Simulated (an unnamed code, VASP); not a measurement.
## Tc in VASP and in the unnamed code

Contents of INCAR:

```
SYSTEM = Tc
  PREC = Accurate
  ENCUT = 520
  EDIFF = 1E-6
  ISMEAR = -1
  SIGMA = 0.08
  LREAL = .FALSE.
  LASPH = .TRUE.
  NELM = 100
  ALGO = Normal
  ISIF = 2
  LWAVE = .FALSE.
  LCHARG = .FALSE.
  GGA = CA
  NBANDS = 20
```

Contents of KPOINTS:

```
Automatic mesh
0
G
  17 17 9
  0 0 0
```

Contents of POSCAR:

```
Tc
1.0
    2.7400001704      0.0000000000      0.0000000000
   -1.3700000852      2.3729097540      0.0000000000
    0.0000000000      0.0000000000      4.3540200000
Tc
2
Direct
    0.3333333333      0.6666666667      0.2500000000
    0.6666666667      0.3333333333      0.7500000000
```

Input for the unnamed code:

```yaml
crystal:
  lattice:
    - [2.7400001704, 0.0, 0.0]
    - [-1.3700000852, 2.372909754, 0.0]
    - [0.0, 0.0, 4.35402]
  atoms:
    - { symbol: Tc, position: [0.3333333333, 0.6666666667, 0.25] }
    - { symbol: Tc, position: [0.6666666667, 0.3333333333, 0.75] }
kpoints:
  mp_grid: { grid: [17, 17, 9] }
  band_path:
    path:
      - [0.0, 0.0, 0.0]
      - [0.5, 0.0, 0.0]
      - [0.3333333333, 0.3333333333, 0.0]
      - [0.0, 0.0, 0.0]
      - [0.0, 0.0, 0.5]
      - [0.5, 0.0, 0.5]
      - [0.3333333333, 0.3333333333, 0.5]
      - [0.0, 0.0, 0.5]
      - [0.5, 0.0, 0.5]
    npoints: 5
scf:
  occupations: { method: fermi_dirac, width: 0.08 }
hamiltonian:
  xc: lda
  pseudopotentials: { kind: all_electron, lapw: { basis_error: 0.001 } }
output:
  forces: true
  stress: true
  eigenvalues: true
```

Change from the starting cell: zz strain of -1 %.

Alike in both runs: task single point; functional LDA; k mesh 17 × 17 × 9; occupations fermi-dirac, width 0.08 eV; no spin polarisation.

|  | VASP | unnamed code |
| --- | --- | --- |
| version | VASP 6.6.1 | unnamed code |
| potentials or method | VASP PAW LDA potentials, release 64 (Tc_pv), cutoff 520 eV | all-electron LAPW, scalar-relativistic |

VASP gave:

| Quantity | Value |
| --- | --- |
| pressure (GPa) | -8.6 |
| traceless stress, the component that is largest in VASP (GPa) | 1.16 |

What did the unnamed code give for the same quantities?

Pressure (GPa): -8.7; traceless stress, the component that is largest in VASP (GPa): 1.19.

LDA's correlation is that of Perdew and Zunger in VASP and of Perdew and Wang (1992) in the unnamed code. The unnamed code ran all-electron here, and VASP with PAW potentials.

Cost of the runs:

- unnamed code: 41 s of wall time on 1 thread of an Intel Xeon Platinum 8375C (Ice Lake), started by `dft run input.yaml --threads 1 --pin off --max-ram 3072MiB --backend cpu --events-out ev --progress --plain --runs-dir out`.

Each run was timed once on a shared host, so it is rough. A time includes anything else that the run computed. The unnamed code was a development build.
